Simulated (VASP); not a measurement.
Here is a VASP 6.6.1 calculation.

File INCAR:

```
SYSTEM = GaN
ALGO = Normal ; EDIFF = 1E-6
ENCUT = 600 ; GGA = PE
GGA_COMPAT = .FALSE. ; ISIF = 2
ISMEAR = 0 ; LASPH = .TRUE.
LCHARG = .TRUE. ; LELF = .TRUE.
LREAL = .FALSE. ; LVHAR = .TRUE.
LWAVE = .FALSE. ; NBANDS = 26
NELM = 120 ; PREC = Accurate
SIGMA = 0.01
```

The input KPOINTS:

```
k-points
0
G
  8 8 5
  0 0 0
```

POSCAR

```
GaN
1.0
    3.2183809660      0.0000000000      0.0000000000
   -1.6091904830      2.7871996756      0.0000000000
    0.0000000000      0.0000000000      5.2429781374
Ga N
2 2
Direct
    0.3333333333      0.6666666667      0.0000000000
    0.6666666667      0.3333333333      0.5000000000
    0.3333333333      0.6666666667      0.5000000000
    0.6666666667      0.3333333333      0.0000000000
```

Potentials or basis: VASP PAW PBE potentials, release 64 (Ga_d, N).

Launch:

```sh
$ cat potpaw_PBE.64/Ga_d/POTCAR potpaw_PBE.64/N/POTCAR > POTCAR
$ mpirun -np 1 vasp_std > vasp.out
```

Estimate the band gap on the k mesh.

1.68 eV.

What does it give for the pressure?

9.0 GPa.

Stress tensor (GPa, compression positive):
```
13.34  0.00  0.00
 0.00 13.34  0.00
 0.00  0.00  0.28
```

Caveat: the stress differs along the axes, from 0 to 13 GPa.

Run time: the PBE single point behind this (4 atoms in its input) took 82 s of wall time on one MPI rank of Intel Xeon 8259CL. The host was shared, so the time is rough.
